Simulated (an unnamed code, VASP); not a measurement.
# Two plane-wave programs on WBr2F2

```xyz
5
Lattice="4.3835 0.0000 0.0000 -2.1918 3.7962 0.0000 0.0000 0.0000 5.2449" Properties=species:S:1:pos:R:3 pbc="T T T"
W     2.1918    1.2654    0.0000
Br    2.1918    1.2654    2.6225
Br    0.0000    2.5308    0.0000
F     0.0000    0.0000    4.1128
F     0.0000    0.0000    1.1321
```

Change from the starting cell: species swapped into the Sr2ZnAs2 type (P-6m2, No. 187).

Alike in both runs: functional PBE; k mesh 6 × 6 × 4; occupations gaussian, width 0.1 eV; collinear spin.

The unnamed code relaxed the structure, and its values are those at the end. VASP's run is a single point on that final structure, the one shown.

|  | VASP | unnamed code |
| --- | --- | --- |
| version | VASP 6.6.1 | unnamed code |
| potentials or method | VASP PAW PBE potentials, release 64 (W_sv, Br, F) | scalar-relativistic, plane waves, PAW |
| plane-wave cutoff (eV) | 520 | 420 |
| valence electrons in the cell | 42 | 42 |

```csv
,VASP,unnamed code,unnamed code less VASP
gap on the k mesh at the Fermi level (eV),none,none,-
pressure (GPa),0.0,-0.1,0.00
net moment per atom (μB),0.39,0.39,0.000
size of the moment on the site where the two differ most (μB),1.59,1.34,-0.257
```

Site moments also hang on the region over which each program counts them. A gap of «none» marks a metal or a gap that the smearing closes. With one functional, cell and mesh, what is left measures potentials, basis and numerics.

Neither program's run includes spin-orbit coupling.

How long it took:

|  | unnamed code | VASP |
| --- | --- | --- |
| wall time | 53 s | not given |
| run on | 1 thread | 1 core |
| processor | AMD EPYC 7R43 (Zen 3) | Intel Xeon Platinum 8375C (Ice Lake) |
| launch command | `dft run input.yaml --threads 1 --pin off --max-ram 2560MiB --backend cpu --events-out ev --progress --plain --runs-dir out` | `mpirun -np 1 vasp_std > vasp.out` |

Each time is that of a single run on a shared host, so it is rough. The unnamed code's time covers its whole relaxation, of 4 steps. The unnamed code was a development build. These times show the scale of the cost.
